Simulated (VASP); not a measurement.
Here is a VASP 6.6.1 calculation.

INCAR

```
SYSTEM = TiO2
PREC = Accurate
ENCUT = 1340
EDIFF = 1E-6
ISMEAR = -1
SIGMA = 0.05
LREAL = .FALSE.
LASPH = .TRUE.
NELM = 120
ALGO = Normal
ISIF = 2
LWAVE = .FALSE.
LCHARG = .FALSE.
GGA = PS
NBANDS = 19
GGA_COMPAT = .FALSE.
```

The input KPOINTS:

```
Automatic mesh
0
G
  7 7 7
  0 0 0
```

Contents of POSCAR:

```
TiO2
1.0
    1.4973312015      0.8644845722      6.9815443949
   -1.4973312015      0.8644845722      6.9815443949
    0.0000000000     -1.7289691445      6.9815443949
Ti O
1 2
Direct
    0.0000000000      0.0000000000      0.0000000000
    0.3795330000      0.3795330000      0.3795330000
    0.6204670000      0.6204670000      0.6204670000
```

Potentials or basis: VASP PAW PBE potentials, release 64 (Ti_sv, O_h).

Command:

```console
$ cat potpaw_PBE.64/Ti_sv/POTCAR potpaw_PBE.64/O_h/POTCAR > POTCAR
$ mpirun -np 1 vasp_std > vasp.out
```

Problem. Predict the pressure.

Solution. -4.0 GPa.

Problem. Estimate the largest force.

Solution. 0.383 eV/Å.

Problem. What does it give for the band gap on the k mesh?

Solution. 2.63 eV (least direct gap 2.83 eV).

Stress tensor (GPa, compression positive):
```
-4.86  0.00  0.00
 0.00 -4.86  0.00
 0.00  0.00 -2.38
```

Caveat: the cell stands under tension; the PAW data sets were made with another functional, which shifts forces and pressure a little. A k mesh can miss the band edges.

Run time: the PBEsol single point behind this (3 atoms in its input) took 24 min of wall time on one MPI rank of Intel Xeon Platinum 8259CL (Skylake/Cascade Lake). The host was shared with other jobs, which can slow a run.
